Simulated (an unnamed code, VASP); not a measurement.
**Two plane-wave programs on Na3TeH**

```
CELL_PARAMETERS angstrom
4.76003 0.00000 0.00000
0.00000 4.76003 0.00000
0.00000 0.00000 4.76003
ATOMIC_POSITIONS crystal
Na 0.50000 0.00000 0.00000
Na 0.00000 0.50000 0.00000
Na 0.00000 0.00000 0.50000
Te 0.50000 0.50000 0.50000
H 0.00000 0.00000 0.00000
```

Alike in both runs: task relaxation of cell and atoms; functional PBE; k mesh 6 × 6 × 6; occupations gaussian, width 0.02 eV; no spin polarisation.

```csv
,VASP,unnamed code
version,VASP 6.6.1,unnamed code
potentials or method,"VASP PAW PBE potentials, release 64 (Na_pv, Te, H)","scalar-relativistic, plane waves, PAW"
plane-wave cutoff (eV),600,420
valence electrons in the cell,28,44
```

```tsv
	VASP	unnamed code	unnamed code less VASP
gap on the k mesh at the Fermi level, each at its own relaxed structure (eV)	2.63	2.63	+0.002
relaxed volume (Å³/atom)	21.57	21.57	0.000
relaxed length of the cell vector where the two differ most in proportion (Å)	4.760	4.760	0.0000
```

VASP's potentials hold 28 valence electrons a cell and the unnamed code's 44, so a difference there can come from the potentials and not from the codes.

Neither program's run includes spin-orbit coupling. Noted on VASP's run: the relaxation stopped at its first step, so nothing moved.

Cost of the runs:

|  | VASP | unnamed code |
| --- | --- | --- |
| wall time | not given | 6.5 s |
| run on | 1 core | 1 thread |
| processor | Intel Xeon 8259CL | Intel Xeon Platinum 8259CL (Skylake/Cascade Lake) |
| launch command | `mpirun -np 1 vasp_std > vasp.out` | `dft run input.yaml --threads 1 --pin off --max-ram 2048MiB --backend cpu --events-out ev --progress --plain --runs-dir out` |

Each time is that of a single run on a host shared with other jobs, which can slow it. The unnamed code's time covers its whole relaxation, of 2 steps. The unnamed code was a development build. These times show the scale of the cost.
